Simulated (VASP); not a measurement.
# PbSe2 (Fm-3m) in VASP: further runs

The runs below take PbSe2 through single point, with PBE.

All numbers are computed with VASP 6.6.1; they aren't measurements. Logs are shortened: lines on timing, memory, paths and dates and some standing lists are left out, and cuts for length are marked.

### 1 The cell of the first run

The structure is cubic, space group Fm-3m (No. 225). The conventional cell has a = 7.073 Å, b = 7.073 Å, c = 7.073 Å, α = 90.00°, β = 90.00°, γ = 90.00°. Within 4.0 Å of Pb (site symmetry m-3m) lie 8 Se at 3.06 Å. Se (site symmetry -43m) has 4 Pb at 3.06 Å and 6 Se at 3.54 Å within 4.0 Å.

### 2 Single point, PBE

Input file INCAR:

```
PREC = Accurate
ENCUT = 500
EDIFF = 1E-6
ISMEAR = -1
SIGMA = 0.02
LREAL = F
LASPH = T
NELM = 120
ALGO = Normal
ISIF = 2
LWAVE = F
LCHARG = F
GGA = PE
NBANDS = 20
GGA_COMPAT = F
```

Input file KPOINTS:

```
regular mesh
0
Gamma
  6 6 6
```

Input file POSCAR:

```
PbSe2
1.0
    0.0000000000      3.5363334643      3.5363334643
    3.5363334643      0.0000000000      3.5363334643
    3.5363334643      3.5363334643      0.0000000000
Pb Se
1 2
Direct
    0.0000000000      0.0000000000      0.0000000000
    0.2500000000      0.2500000000      0.2500000000
    0.7500000000      0.7500000000      0.7500000000
```

Potentials or basis: VASP PAW PBE potentials, release 64 (Pb_d, Se).

On the command line:

```console
cat potpaw_PBE.64/Pb_d/POTCAR potpaw_PBE.64/Se/POTCAR > POTCAR
mpirun -np 1 vasp_std > vasp.out
```

OUTCAR:

```text
PREC = Accurate
   ENCUT = 500
   EDIFF = 1E-6
   ISMEAR = -1
   LREAL = F
   LASPH = T
   NELM = 120
   ISIF = 2
   GGA = PE

 ion  position               nearest neighbor table
   1  0.000  0.000  0.000-   3 3.06   3 3.06   3 3.06   2 3.06   3 3.06   2 3.06   2 3.06   2 3.06

   2  0.250  0.250  0.250-   1 3.06   1 3.06   1 3.06   1 3.06
   3  0.750  0.750  0.750-   1 3.06   1 3.06   1 3.06   1 3.06

  LATTYP: Found a face centered cubic cell.
 ALAT       =     7.0726669286

  Lattice vectors:

 A1 = (   0.0000000000,   3.5363334643,   3.5363334643)
 A2 = (   3.5363334643,   0.0000000000,   3.5363334643)
 A3 = (   3.5363334643,   3.5363334643,   0.0000000000)

Analysis of symmetry for initial positions (statically):
=====================================================================
 Subroutine PRICEL returns:
 Original cell was already a primitive cell.

 Routine SETGRP: Setting up the symmetry group for a
 face centered cubic supercell.

 Subroutine GETGRP returns: Found 48 space group operations
 (whereof 48 operations were pure point group operations)
 out of a pool of 48 trial point group operations.

The static configuration has the point symmetry O_h .

Analysis of symmetry for dynamics (positions and initial velocities):
=====================================================================
 Subroutine PRICEL returns:
 Original cell was already a primitive cell.

 Routine SETGRP: Setting up the symmetry group for a
 face centered cubic supercell.

 Subroutine GETGRP returns: Found 48 space group operations
 (whereof 48 operations were pure point group operations)
 out of a pool of 48 trial point group operations.

The dynamic configuration has the point symmetry O_h .

 Subroutine INISYM returns: Found 48 space group operations
 (whereof 48 operations are pure point group operations),
 and found     1 'primitive' translations

----------------------------------------------------------------------------------------

                                     Primitive cell

  volume of cell :      88.4483

  direct lattice vectors                    reciprocal lattice vectors
     0.000000000  3.536333464  3.536333464    -0.141389381  0.141389381  0.141389381
     3.536333464  0.000000000  3.536333464     0.141389381 -0.141389381  0.141389381
     3.536333464  3.536333464  0.000000000     0.141389381  0.141389381 -0.141389381

  length of vectors
     5.001130746  5.001130746  5.001130746     0.244893592  0.244893592  0.244893592

  position of ions in fractional coordinates (direct lattice)
     0.000000000  0.000000000  0.000000000
     0.250000000  0.250000000  0.250000000
     0.750000000  0.750000000  0.750000000

  ion indices of the primitive-cell ions
   primitive index   ion index
                 1           1
                 2           2
                 3           3

----------------------------------------------------------------------------------------

 KPOINTS: regular mesh

Automatic generation of k-mesh.
 Grid dimensions read from file:
 generate k-points for:    6    6    6

 Generating k-lattice:

  Cartesian coordinates                     Fractional coordinates (reciprocal lattice)
    -0.023564897  0.023564897  0.023564897     0.166666667  0.000000000  0.000000000
     0.023564897 -0.023564897  0.023564897     0.000000000  0.166666667  0.000000000
     0.023564897  0.023564897 -0.023564897     0.000000000  0.000000000  0.166666667

  Length of vectors
     0.040815599  0.040815599  0.040815599

  Shift w.r.t. Gamma in fractional coordinates (k-lattice)
     0.000000000  0.000000000  0.000000000

 Subroutine IBZKPT returns following result:
 ===========================================

 Found     16 irreducible k-points:

 Following reciprocal coordinates:
            Coordinates               Weight
  0.000000  0.000000  0.000000      1.000000
  0.166667  0.000000  0.000000      8.000000
  0.333333  0.000000  0.000000      8.000000
  0.500000  0.000000  0.000000      4.000000
  0.166667  0.166667  0.000000      6.000000
  0.333333  0.166667  0.000000     24.000000
[... 8 lines left out ...]
 -0.333333  0.333333  0.166667     24.000000
 -0.333333  0.500000  0.166667     12.000000
   k-points           NKPTS =     16   k-points in BZ     NKDIM =     16   number of bands    NBANDS=     20
   number of dos      NEDOS =    301   number of ions     NIONS =      3
   total plane-waves  NPLWV =  46656
   dimension x,y,z NGX =    36 NGY =   36 NGZ =   36
   dimension x,y,z NGXF=    72 NGYF=   72 NGZF=   72
   ions per type =               1   2
   NGX,Y,Z   is equivalent  to a cutoff of  11.97, 11.97, 11.97 a.u.
   NGXF,Y,Z  is equivalent  to a cutoff of  23.93, 23.93, 23.93 a.u.
 SYSTEM =  unknown system
   PREC   = accura    normal or accurate (medium, high low for compatibility)
   ISTART =      0    job   : 0-new  1-cont  2-samecut
   ICHARG =      2    charge: 1-file 2-atom 10-const
   ISPIN  =      1    spin polarized calculation?
   LNONCOLLINEAR =      F non collinear calculations
   LSORBIT =      F    spin-orbit coupling
   LASPH  =      T    aspherical Exc in radial PAW
   ENCUT  =  500.0 eV  36.75 Ry    6.06 a.u.   9.12  9.12  9.12*2*pi/ulx,y,z
   NELM   =    120;   NELMIN=  2; NELMDL= -5     # of ELM steps
   EDIFF  = 0.1E-05   stopping-criterion for ELM
   LREAL  =      F    real-space projection
   EDIFFG = 0.1E-04   stopping-criterion for IOM
   NSW    =      0    number of steps for IOM
   IBRION =     -1    ionic relax: 0-MD 1-quasi-New 2-CG
   NFREE  =      0    steps in history (QN), initial steepest desc. (CG)
   ISIF   =      2    stress and relaxation
   ISYM   =      2    0-nonsym 1-usesym 2-fastsym
   POTIM  = 0.5000    time-step for ionic-motion
   TEBEG  =    0.0;   TEEND  =   0.0 temperature during run
   PSTRESS=    0.0 pullay stress
   NELECT =      26.0000    total number of electrons
   NUPDOWN=      -1.0000    fix difference up-down
   EMIN   =  10.00;   EMAX   =-10.00  energy-range for DOS
   EFERMI =   0.00;   METHOD = LEGACY
   ISMEAR =    -1;   SIGMA  =   0.02  broadening in eV -4-tet -1-fermi 0-gaus
   EFERMI_NEDOS =   21; number of points for ismear=-14 and -15
   IALGO  =     38    algorithm
   IMIX   =      4    mixing-type and parameters
     AMIX     =   0.40;   BMIX     =  1.00
     AMIX_MAG =   1.60;   BMIX_MAG =  1.00
  volume/ion in A,a.u.               =      29.48       198.96
  Fermi-wavevector in a.u.,A,eV,Ry     =   1.088519  2.057003 16.121188  1.184874
  Thomas-Fermi vector in A             =   2.224702
   LORBIT       =      0    0 simple, 1 ext, 2 COOP (PROOUT), +10 PAW based schemes
   GGA     = PE    functional components
   LHFCALC =     F    Hartree Fock is set to
   AEXX    =    0.0000 exact exchange contribution
   IVDW    =     0    specifies the selected vdW correction
   LEPSILON=     F    determine dielectric tensor
   LRPA    =     F    only Hartree local field effects (RPA)
 non-spin polarized calculation
  energy-cutoff  :      500.00
  volume of cell :       88.45
 maximum number of plane-waves:      2272
   NGX = 19   NGY = 19   NGZ = 19

 number of electron      26.0000003 magnetization

 Free energy of the ion-electron system (eV)
  ---------------------------------------------------
  ext. energy  EPLUGINS =         0.00000000
  ---------------------------------------------------
  free energy    TOTEN  =       -10.24679925 eV

  energy without entropy =      -10.24129149  energy(sigma->0) =      -10.24404537

 E-fermi :   3.3240     XC(G=0):  -9.0863

 val. band max:        3.2995259648   @ k =   0.5000   0.3333   0.0000
 cond. band min:       3.3616507352   @ k =   0.3333   0.3333   0.0000
 fundamental gap:      0.0621247704
 Fermi energy:         3.3240487740

 k-point     1 :       0.0000    0.0000    0.0000
  band No.  band energies     occupation
      1     -12.9520      2.00000
      2     -12.9520      2.00000
      3     -12.9520      2.00000
      4     -12.9119      2.00000
      5     -12.9119      2.00000
      6     -10.0845      2.00000
[... 12 lines left out ...]
     19       9.9440      0.00000
     20       9.9440      0.00000

 k-point     2 :       0.1667    0.0000    0.0000
  band No.  band energies     occupation
      1     -12.9614      2.00000
      2     -12.9495      2.00000
      3     -12.9495      2.00000
      4     -12.9119      2.00000
      5     -12.9119      2.00000
      6      -9.9272      2.00000
[... 12 lines left out ...]
     19      10.4730      0.00000
     20      10.7212      0.00000

 k-point     3 :       0.3333    0.0000    0.0000
  band No.  band energies     occupation
      1     -12.9817      2.00000
      2     -12.9452      2.00000
      3     -12.9452      2.00000
      4     -12.9110      2.00000
      5     -12.9110      2.00000
      6      -9.4790      2.00000
[... 12 lines left out ...]
     19      11.5923      0.00000
     20      11.5923      0.00000

 k-point     4 :       0.5000    0.0000    0.0000
  band No.  band energies     occupation
      1     -12.9925      2.00000
      2     -12.9434      2.00000
      3     -12.9434      2.00000
      4     -12.9103      2.00000
      5     -12.9103      2.00000
      6      -8.8810      2.00000
[... 12 lines left out ...]
     19      11.6248      0.00000
     20      11.6248      0.00000

 k-point     5 :       0.1667    0.1667    0.0000
  band No.  band energies     occupation
      1     -12.9669      2.00000
      2     -12.9472      2.00000
      3     -12.9472      2.00000
      4     -12.9133      2.00000
      5     -12.9106      2.00000
      6      -9.8805      2.00000
[... 12 lines left out ...]
     19      10.6920      0.00000
     20      11.1936      0.00000
[... 169 lines left out ...]
      6      -9.0466      2.00000
[... 12 lines left out ...]
     19      11.1146      0.00000
     20      12.0059      0.00000

 k-point    14 :       0.5000    0.3333    0.1667
  band No.  band energies     occupation
      1     -12.9852      2.00000
      2     -12.9531      2.00000
      3     -12.9381      2.00000
      4     -12.9143      2.00000
      5     -12.9093      2.00000
      6      -9.1838      2.00000
[... 12 lines left out ...]
     19      11.7044      0.00000
     20      12.4617      0.00000

 k-point    15 :      -0.3333    0.3333    0.1667
  band No.  band energies     occupation
      1     -12.9782      2.00000
      2     -12.9665      2.00000
      3     -12.9357      2.00000
      4     -12.9139      2.00000
      5     -12.9098      2.00000
      6      -8.7284      2.00000
[... 12 lines left out ...]
     19      12.2189      0.00000
     20      12.7498      0.00000

 k-point    16 :      -0.3333    0.5000    0.1667
  band No.  band energies     occupation
      1     -12.9937      2.00000
      2     -12.9539      2.00000
      3     -12.9326      2.00000
      4     -12.9157      2.00000
      5     -12.9085      2.00000
      6      -8.8647      2.00000
[... 12 lines left out ...]
     19      12.0665      0.00000
     20      12.1712      0.00000

------------------------ aborting loop because EDIFF is reached ----------------------------------------

  FORCE on cell =-STRESS in cart. coord.  units (eV):
  Direction    XX          YY          ZZ          XY          YZ          ZX
  --------------------------------------------------------------------------------------
  -------------------------------------------------------------------------------------
  Total        0.4826204      0.4826204      0.4826204      0.0000000      0.0000000     -0.0000000
  in kB        8.7423183      8.7423183      8.7423183      0.0000000      0.0000000     -0.0000000
  external PRESSURE =       8.7423183 kB  Pullay stress =       0.0000000 kB

 VOLUME and BASIS-vectors are now :
 -----------------------------------------------------------------------------
  energy-cutoff  :      500.00
  volume of cell :       88.45
      direct lattice vectors                 reciprocal lattice vectors
     0.000000000  3.536333464  3.536333464    -0.141389381  0.141389381  0.141389381
     3.536333464  0.000000000  3.536333464     0.141389381 -0.141389381  0.141389381
     3.536333464  3.536333464  0.000000000     0.141389381  0.141389381 -0.141389381

 POSITION                                       TOTAL-FORCE (eV/Angst)
 -----------------------------------------------------------------------------------
      0.00000      0.00000      0.00000        -0.000000      0.000000     -0.000000
      1.76817      1.76817      1.76817        -0.000000     -0.000000     -0.000000
      5.30450      5.30450      5.30450         0.000000      0.000000      0.000000
 -----------------------------------------------------------------------------------
    total drift:                               -0.000000      0.000000      0.000000

  FREE ENERGIE OF THE ION-ELECTRON SYSTEM (eV)
  ---------------------------------------------------
  free  energy   TOTEN  =       -10.2467992522 eV

  energy  without entropy=      -10.2412914946  energy(sigma->0) =      -10.24404537
```

Wall time 18 s (1 thread of Intel Xeon 8481C, shared host); peak memory 0.21 GiB.

What came out:

```
Free energy            : -10.2468 eV
Pressure               : 0.9 GPa
Band gap on the k mesh : zero (bands 13 and 14 overlap by 1.42 eV)
```

Levels at points of the mesh, in eV from the Fermi level:
```csv
k point,band 11,band 12,band 13,band 14,band 15,band 16
"(0.00, 0.00, 0.00)",-2.20,-1.03,-1.03,-1.03,2.43,2.43
"(0.50, 0.00, 0.00)",-2.46,-1.50,-1.50,0.49,4.31,4.31
"(0.50, 0.50, 0.00)",-1.35,0.32,0.32,0.63,2.81,5.55
```

Caveat: the structure was generated, so it needn't be the stable form of PbSe2; spin-orbit coupling is left out, which moves the levels of the heavy elements.

### 3 Single point, PBE

Input file INCAR:

```
  PREC = Accurate
  ENCUT = 500
  EDIFF = 1E-6
  ISMEAR = -1
  SIGMA = 0.02
  LREAL = False
  LASPH = True
  NELM = 120
  ALGO = Normal
  ISIF = 2
  LWAVE = False
  LCHARG = False
  GGA = PE
  NBANDS = 20
  GGA_COMPAT = False
```

Input file KPOINTS:

```
Automatic mesh
0
Gamma
  4 4 4
```

POSCAR is that of step 2.

Potentials or basis: VASP PAW PBE potentials, release 64 (Pb_d, Se).

On the command line:

```console
cat potpaw_PBE.64/Pb_d/POTCAR potpaw_PBE.64/Se/POTCAR > POTCAR
mpirun -np 1 vasp_std > vasp.out
```

Run time: 14 s. Hardware: 1 thread of Intel Xeon 8481C, shared host; peak memory 0.2 GiB.

Results (log left out):

| Item | Value |
| --- | --- |
| Free energy | -10.1907 eV |
| Pressure | 1.3 GPa |
| Band gap on the k mesh | zero (bands 13 and 14 overlap by 1.47 eV) |

Levels at points of the mesh, in eV from the Fermi level:
```
           k point  band 10  band 11  band 12  band 13  band 14  band 15  band 16  band 17
(0.00, 0.00, 0.00)    -2.07    -2.07    -0.90    -0.90    -0.90     2.57     2.57     2.57
(0.50, 0.00, 0.00)    -2.42    -2.33    -1.38    -1.38     0.61     4.44     4.44     5.59
(0.50, 0.50, 0.00)    -3.72    -1.22     0.45     0.45     0.76     2.94     5.69     5.69
```

Caveat: the k points lie up to 0.38 Å⁻¹ apart, too coarse for converged energies and pressures of a metal; the structure was generated, so it needn't be the stable form of PbSe2; spin-orbit coupling is left out, which moves the levels of the heavy elements.

### 4 Single point, PBE, non-collinear spin, zero start, spin-orbit coupling

Input file INCAR:

```
SYSTEM = PbSe2
ALGO = Normal
EDIFF = 1E-6
ENCUT = 500
GGA = PE
GGA_COMPAT = .FALSE.
ISIF = 2
ISMEAR = -1
LASPH = .TRUE.
LCHARG = .FALSE.
LORBIT = 11
LORBMOM = .TRUE.
LREAL = .FALSE.
LSORBIT = .TRUE.
LWAVE = .FALSE.
MAGMOM = 0 0 0 0 0 0 0 0 0
NBANDS = 39
NELM = 200
PREC = Accurate
SIGMA = 0.02
```

Input file KPOINTS:

```
k-points
0
G
  4 4 4
  0 0 0
```

POSCAR is that of step 3.

On the command line:

```console
cat potpaw_PBE.64/Pb_d/POTCAR potpaw_PBE.64/Se/POTCAR > POTCAR
mpirun -np 1 vasp_ncl > vasp.out
```

Run time: 89 s. Hardware: 1 thread of Intel Xeon (Emerald Rapids), shared host; peak memory 0.39 GiB.

Results (log left out):

- Free energy: -10.6700 eV
- Pressure: 1.3 GPa
- Net moment: 0.00 μB per cell
- Valence electrons inside the program's atomic spheres: Pb 11.88; Se 3.70

Moments on the atoms (μB; x, y, z):
```
Pb  0.00 0.00 0.00
Se  0.00 0.00 0.00
Se  0.00 0.00 0.00
```

Caveat: the k points lie up to 0.38 Å⁻¹ apart; the structure was generated, so it needn't be the stable form of PbSe2.

### 5 Overview

```tsv
spin	k mesh	gap on the mesh (eV)	pressure (GPa)
off	6 × 6 × 6	none	0.9
off	4 × 4 × 4	none	1.3
non-collinear, zero start, SOC	4 × 4 × 4	-	1.3
```

Alike in all rows: task single point; level PBE; potentials or basis VASP PAW PBE potentials, release 64 (Pb_d, Se); cell as given; cutoff (eV) 500; smearing fermi-dirac 0.02 eV.

Caveats: some runs use coarse meshes; the structure was generated, so it needn't be the stable form of PbSe2; spin-orbit coupling is left out, which moves the levels of the heavy elements (at least some runs).

Total energies depend on the potentials used, so only differences within one code and one set of settings carry meaning.

The gap in the log of VASP goes by the Fermi energy; the results here count the filled bands.